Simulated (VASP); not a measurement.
# Re (Im-3m) in VASP: notebook

The runs below take Re through single point, relaxation of cell and atoms, with PBEsol.

Everything below comes from runs of VASP 6.6.1. Logs are shortened: lines on timing, memory, paths and dates and some standing lists are left out, and cuts for length are marked.

## (1) The cell of the first run

It takes space group Im-3m (No. 229, cubic). The conventional cell has a = 2.978 Å, b = 2.978 Å, c = 2.978 Å, α = 90.00°, β = 90.00°, γ = 90.00°. Within 3.4 Å of Re (site symmetry m-3m) lie 14 Re at 2.58 to 2.98 Å.

This isn't the form of Re at room conditions, which is hcp.

## (2) Single point, PBEsol

The input, INCAR:

```
PREC = Accurate
ENCUT = 600
EDIFF = 1E-6
ISMEAR = 0
SIGMA = 0.1
LREAL = False
LASPH = True
NELM = 120
ALGO = Normal
ISIF = 2
LWAVE = False
LCHARG = False
GGA = PS
NBANDS = 10
GGA_COMPAT = False
```

The input, KPOINTS:

```
Automatic mesh
0
Gamma
  8 8 8
```

The input, POSCAR:

```
Re
1.0
   -1.4888652725      1.4888652725      1.4888652725
    1.4888652725     -1.4888652725      1.4888652725
    1.4888652725      1.4888652725     -1.4888652725
Re
1
Direct
    0.0000000000      0.0000000000      0.0000000000
```

Potentials or basis: VASP PAW PBE potentials, release 64 (Re).

On the command line:

```sh
$ cat potpaw_PBE.64/Re/POTCAR > POTCAR
$ mpirun -np 1 vasp_std > vasp.out
```

OUTCAR:

```text
PREC = Accurate
   ENCUT = 600
   EDIFF = 1E-6
   ISMEAR = 0
   LREAL = False
   LASPH = True
   NELM = 120
   ISIF = 2
   GGA = PS

 ion  position               nearest neighbor table
   1  0.000  0.000  0.000-

  LATTYP: Found a body centered cubic cell.
 ALAT       =     2.9777305450

  Lattice vectors:

 A1 = (  -1.4888652725,   1.4888652725,   1.4888652725)
 A2 = (   1.4888652725,  -1.4888652725,   1.4888652725)
 A3 = (   1.4888652725,   1.4888652725,  -1.4888652725)

Analysis of symmetry for initial positions (statically):
=====================================================================
 Subroutine PRICEL returns:
 Original cell was already a primitive cell.

 Routine SETGRP: Setting up the symmetry group for a
 body centered cubic supercell.

 Subroutine GETGRP returns: Found 48 space group operations
 (whereof 48 operations were pure point group operations)
 out of a pool of 48 trial point group operations.

The static configuration has the point symmetry O_h .

Analysis of symmetry for dynamics (positions and initial velocities):
=====================================================================
 Subroutine PRICEL returns:
 Original cell was already a primitive cell.

 Routine SETGRP: Setting up the symmetry group for a
 body centered cubic supercell.

 Subroutine GETGRP returns: Found 48 space group operations
 (whereof 48 operations were pure point group operations)
 out of a pool of 48 trial point group operations.

The dynamic configuration has the point symmetry O_h .

 Subroutine INISYM returns: Found 48 space group operations
 (whereof 48 operations are pure point group operations),
 and found     1 'primitive' translations

----------------------------------------------------------------------------------------

                                     Primitive cell

  volume of cell :      13.2016

  direct lattice vectors                    reciprocal lattice vectors
    -1.488865273  1.488865273  1.488865273     0.000000000  0.335826222  0.335826222
     1.488865273 -1.488865273  1.488865273     0.335826222  0.000000000  0.335826222
     1.488865273  1.488865273 -1.488865273     0.335826222  0.335826222  0.000000000

  length of vectors
     2.578790298  2.578790298  2.578790298     0.474929998  0.474929998  0.474929998

  position of ions in fractional coordinates (direct lattice)
     0.000000000  0.000000000  0.000000000

  ion indices of the primitive-cell ions
   primitive index   ion index
                 1           1

----------------------------------------------------------------------------------------

 KPOINTS: Automatic mesh

Automatic generation of k-mesh.
 Grid dimensions read from file:
 generate k-points for:    8    8    8

 Generating k-lattice:

  Cartesian coordinates                     Fractional coordinates (reciprocal lattice)
     0.000000000  0.041978278  0.041978278     0.125000000  0.000000000  0.000000000
     0.041978278  0.000000000  0.041978278     0.000000000  0.125000000  0.000000000
     0.041978278  0.041978278  0.000000000     0.000000000  0.000000000  0.125000000

  Length of vectors
     0.059366250  0.059366250  0.059366250

  Shift w.r.t. Gamma in fractional coordinates (k-lattice)
     0.000000000  0.000000000  0.000000000

 Subroutine IBZKPT returns following result:
 ===========================================

 Found     29 irreducible k-points:

 Following reciprocal coordinates:
            Coordinates               Weight
  0.000000  0.000000  0.000000      1.000000
  0.125000  0.000000  0.000000     12.000000
  0.250000  0.000000  0.000000     12.000000
  0.375000  0.000000  0.000000     12.000000
  0.500000  0.000000  0.000000      6.000000
  0.125000  0.125000  0.000000     24.000000
[... 16 lines left out ...]
 -0.250000  0.250000  0.250000      6.000000
 -0.375000  0.375000  0.250000     24.000000
 [... further k-points ...]
   k-points           NKPTS =     29   k-points in BZ     NKDIM =     29   number of bands    NBANDS=     10
   number of dos      NEDOS =    301   number of ions     NIONS =      1
   total plane-waves  NPLWV =  13824
   dimension x,y,z NGX =    24 NGY =   24 NGZ =   24
   dimension x,y,z NGXF=    48 NGYF=   48 NGZF=   48
   ions per type =               1
   NGX,Y,Z   is equivalent  to a cutoff of  15.47, 15.47, 15.47 a.u.
   NGXF,Y,Z  is equivalent  to a cutoff of  30.94, 30.94, 30.94 a.u.
 SYSTEM =  unknown system
   PREC   = accura    normal or accurate (medium, high low for compatibility)
   ISTART =      0    job   : 0-new  1-cont  2-samecut
   ICHARG =      2    charge: 1-file 2-atom 10-const
   ISPIN  =      1    spin polarized calculation?
   LNONCOLLINEAR =      F non collinear calculations
   LSORBIT =      F    spin-orbit coupling
   LASPH  =      T    aspherical Exc in radial PAW
   ENCUT  =  600.0 eV  44.10 Ry    6.64 a.u.   5.15  5.15  5.15*2*pi/ulx,y,z
   NELM   =    120;   NELMIN=  2; NELMDL= -5     # of ELM steps
   EDIFF  = 0.1E-05   stopping-criterion for ELM
   LREAL  =      F    real-space projection
   EDIFFG = 0.1E-04   stopping-criterion for IOM
   NSW    =      0    number of steps for IOM
   IBRION =     -1    ionic relax: 0-MD 1-quasi-New 2-CG
   NFREE  =      0    steps in history (QN), initial steepest desc. (CG)
   ISIF   =      2    stress and relaxation
   ISYM   =      2    0-nonsym 1-usesym 2-fastsym
   POTIM  = 0.5000    time-step for ionic-motion
   TEBEG  =    0.0;   TEEND  =   0.0 temperature during run
   PSTRESS=    0.0 pullay stress
   NELECT =       7.0000    total number of electrons
   NUPDOWN=      -1.0000    fix difference up-down
   EMIN   =  10.00;   EMAX   =-10.00  energy-range for DOS
   EFERMI =   0.00;   METHOD = LEGACY
   ISMEAR =     0;   SIGMA  =   0.10  broadening in eV -4-tet -1-fermi 0-gaus
   EFERMI_NEDOS =   21; number of points for ismear=-14 and -15
   IALGO  =     38    algorithm
   IMIX   =      4    mixing-type and parameters
     AMIX     =   0.40;   BMIX     =  1.00
     AMIX_MAG =   1.60;   BMIX_MAG =  1.00
  volume/ion in A,a.u.               =      13.20        89.09
  Fermi-wavevector in a.u.,A,eV,Ry     =   1.325050  2.503981 23.888514  1.755756
  Thomas-Fermi vector in A             =   2.454539
   LORBIT       =      0    0 simple, 1 ext, 2 COOP (PROOUT), +10 PAW based schemes
   GGA     = PS    functional components
   LHFCALC =     F    Hartree Fock is set to
   AEXX    =    0.0000 exact exchange contribution
   IVDW    =     0    specifies the selected vdW correction
   LEPSILON=     F    determine dielectric tensor
   LRPA    =     F    only Hartree local field effects (RPA)
 non-spin polarized calculation
 Gauss-broadening in eV      SIGMA  =   0.10
  energy-cutoff  :      600.00
  volume of cell :       13.20
 maximum number of plane-waves:       466
 NGX is ok and might be reduce to    24
   NGX = 11   NGY = 11   NGZ = 11

 number of electron       7.0000000 magnetization

 Free energy of the ion-electron system (eV)
  ---------------------------------------------------
  ext. energy  EPLUGINS =         0.00000000
  ---------------------------------------------------
  free energy    TOTEN  =       -12.83687219 eV

  energy without entropy =      -12.83210335  energy(sigma->0) =      -12.83448777

 E-fermi :  10.1130     XC(G=0): -14.4191

 val. band max:       10.0584265713   @ k =  -0.2500   0.2500   0.2500
 cond. band min:      10.1850950955   @ k =   0.2500   0.1250   0.0000
 fundamental gap:      0.1266685242
 Fermi energy:        10.1129718886

 k-point     1 :       0.0000    0.0000    0.0000
  band No.  band energies     occupation
      1      -1.5236      2.00000
      2       7.0328      2.00000
      3       7.0328      2.00000
      4       7.0329      2.00000
      5      11.0017      0.00000
      6      11.0017      0.00000
      7      25.9204      0.00000
      8      25.9204      0.00000
      9      25.9204      0.00000
     10      39.7306      0.00000

 k-point     2 :       0.1250    0.0000    0.0000
  band No.  band energies     occupation
      1      -0.6811      2.00000
      2       6.5503      2.00000
      3       6.9037      2.00000
      4       7.8913      2.00000
      5      10.3983      0.00005
      6      11.0319      0.00000
      7      26.5366      0.00000
      8      27.3561      0.00000
      9      27.7466      0.00000
     10      35.5007      0.00000

 k-point     3 :       0.2500    0.0000    0.0000
  band No.  band energies     occupation
      1       1.1350      2.00000
      2       5.5428      2.00000
      3       6.5901      2.00000
      4      10.2992      0.00843
      5      10.3176      0.00381
      6      11.2479      0.00000
      7      26.1211      0.00000
      8      28.2214      0.00000
      9      31.1597      0.00000
     10      34.0864      0.00000

 k-point     4 :       0.3750    0.0000    0.0000
  band No.  band energies     occupation
      1       1.7538      2.00000
      2       4.6911      2.00000
      3       8.2415      2.00000
      4      11.0013      0.00000
      5      11.7135      0.00000
      6      13.5954      0.00000
      7      23.5586      0.00000
      8      24.2528      0.00000
      9      31.9129      0.00000
     10      36.3228      0.00000
[... 222 lines left out ...]
 k-point    22 :       0.2500    0.2500    0.2500
  band No.  band energies     occupation
      1       5.4195      2.00000
      2       5.4195      2.00000
      3       5.4195      2.00000
      4      12.2027      0.00000
      5      12.2027      0.00000
      6      17.3544      0.00000
      7      23.0688      0.00000
      8      23.0688      0.00000
      9      23.0688      0.00000
     10      38.5204      0.00000

 k-point    23 :      -0.2500    0.2500    0.2500
  band No.  band energies     occupation
      1       3.3570      2.00000
      2       5.2550      2.00000
      3       7.9996      2.00000
      4       7.9996      2.00000
      5      10.0584      1.55952
      6      12.7478      0.00000
      7      25.7982      0.00000
      8      31.6082      0.00000
      9      31.6083      0.00000
     10      32.0346      0.00000

 k-point    24 :      -0.3750    0.3750    0.2500
  band No.  band energies     occupation
      1       3.5756      2.00000
      2       4.3067      2.00000
      3       7.9925      2.00000
      4       8.9762      2.00000
      5      12.8393      0.00000
      6      14.1825      0.00000
      7      24.9393      0.00000
      8      27.8846      0.00000
      9      29.0758      0.00000
     10      33.0758      0.00000

 [... further k-points ...]
[... 5 lines left out ...]
  --------------------------------------------------------------------------------------
  -------------------------------------------------------------------------------------
  Total        4.3181185      4.3181185      4.3181185      0.0000000      0.0000000     -0.0000000
  in kB      524.0575107    524.0575107    524.0575107      0.0000000      0.0000000     -0.0000000
  external PRESSURE =     524.0575107 kB  Pullay stress =       0.0000000 kB

 VOLUME and BASIS-vectors are now :
 -----------------------------------------------------------------------------
  energy-cutoff  :      600.00
  volume of cell :       13.20
      direct lattice vectors                 reciprocal lattice vectors
    -1.488865273  1.488865273  1.488865273     0.000000000  0.335826222  0.335826222
     1.488865273 -1.488865273  1.488865273     0.335826222  0.000000000  0.335826222
     1.488865273  1.488865273 -1.488865273     0.335826222  0.335826222  0.000000000

 POSITION                                       TOTAL-FORCE (eV/Angst)
 -----------------------------------------------------------------------------------
      0.00000      0.00000      0.00000         0.000000     -0.000000      0.000000
 -----------------------------------------------------------------------------------
    total drift:                                0.000000      0.000000      0.000000

  FREE ENERGIE OF THE ION-ELECTRON SYSTEM (eV)
  ---------------------------------------------------
  free  energy   TOTEN  =       -12.8368721916 eV

  energy  without entropy=      -12.8321033506  energy(sigma->0) =      -12.83448777
```

Run time: 4.8 s. Hardware: 1 thread of Intel Xeon Platinum 8488C (Sapphire Rapids), shared host; peak memory 0.14 GiB.

What came out:

```yaml
Free_energy: -12.8369 eV
Pressure: 52.4 GPa
Band_gap_on_the_k_mesh: zero (an odd number of electrons rules out a gap without spin polarisation)
```

Levels at points of the mesh, in eV from the Fermi level:
```tsv
k point	band 1	band 2	band 3	band 4	band 5	band 6	band 7	band 8
(0.00, 0.00, 0.00)	-11.64	-3.08	-3.08	-3.08	0.89	0.89	15.81	15.81
(0.50, 0.00, 0.00)	-8.52	-5.74	0.24	0.86	1.90	5.48	11.90	12.22
(0.50, 0.50, 0.50)	-8.31	-8.31	4.33	4.33	4.33	8.84	8.84	8.84
```

Caveat: the k points lie up to 0.37 Å⁻¹ apart, too coarse for converged energies and pressures of a metal; the PAW data sets were made with another functional, which shifts forces and pressure a little; spin-orbit coupling is left out, which moves the levels of the heavy elements.

## (3) Single point, PBEsol

This run uses another cell than the first one, of 14.67 Å³/atom.

The input, INCAR:

```
PREC = Accurate
ENCUT = 600
EDIFF = 1E-6
ISMEAR = 0
SIGMA = 0.1
LREAL = F
LASPH = T
NELM = 120
ALGO = Normal
ISIF = 2
LWAVE = F
LCHARG = F
GGA = PS
NBANDS = 10
GGA_COMPAT = F
```

The input, KPOINTS:

```
Automatic mesh
0
Gamma
  10 10 10
```

The input, POSCAR:

```
Re
1.0
   -1.5421215032      1.5421215032      1.5421215032
    1.5421215032     -1.5421215032      1.5421215032
    1.5421215032      1.5421215032     -1.5421215032
Re
1
Direct
    0.0000000000      0.0000000000      0.0000000000
```

Potentials or basis: VASP PAW PBE potentials, release 64 (Re).

On the command line:

```sh
$ cat potpaw_PBE.64/Re/POTCAR > POTCAR
$ mpirun -np 1 vasp_std > vasp.out
```

It took 8.6 s on 1 thread of Intel Xeon Platinum 8488C (Sapphire Rapids), shared host; peak memory 0.14 GiB.

It converged, with:

```yaml
Free_energy: -13.0464 eV
Pressure: 0.3 GPa
Band_gap_on_the_k_mesh: zero (an odd number of electrons rules out a gap without spin polarisation)
```

Levels at points of the mesh, in eV from the Fermi level:
```csv
k point,band 1,band 2,band 3,band 4,band 5,band 6
"(0.00, 0.00, 0.00)",-10.79,-2.68,-2.68,-2.68,0.81,0.81
"(0.50, 0.00, 0.00)",-7.53,-4.96,0.04,0.70,1.60,4.62
"(0.50, 0.50, 0.50)",-7.16,-7.16,3.67,3.67,3.67,8.07
```

Caveat: the PAW data sets were made with another functional, which shifts forces and pressure a little; spin-orbit coupling is left out, which moves the levels of the heavy elements.

(Continued in part 2 of 2.)

The gap in the log of VASP goes by the Fermi energy; the results here count the filled bands.